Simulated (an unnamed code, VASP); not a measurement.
**RbCl: VASP beside the unnamed code**

```
Rb Cl
1.0
     0.00000    3.27400    3.27400
     3.27400    0.00000    3.27400
     3.27400    3.27400    0.00000
Rb Cl
1 1
Direct
  0.00000 0.00000 0.00000
  0.50000 0.50000 0.50000
```

Alike in both runs: task relaxation of cell and atoms; functional RPBE; k mesh 6 × 6 × 6; no spin polarisation.

|  | VASP | unnamed code |
| --- | --- | --- |
| version | VASP 6.6.1 | unnamed code |
| potentials or method | VASP PAW PBE potentials, release 64 (Rb_sv, Cl) | plane waves, PAW |
| plane-wave cutoff (eV) | 500 | 420 |
| occupations | gaussian, width 0.01 eV | fixed |
| valence electrons in the cell | 16 | 16 |

|  | VASP | unnamed code | unnamed code less VASP |
| --- | --- | --- | --- |
| relaxed volume (Å³/atom) | 41.15 | 41.19 | +0.045 |
| relaxed cell length with the largest relative difference (Å) | 4.882 | 4.884 | +0.0018 |

VASP's potentials were made for PBE, not for RPBE.

Noted on VASP's run: the volume moved by over 15 %.
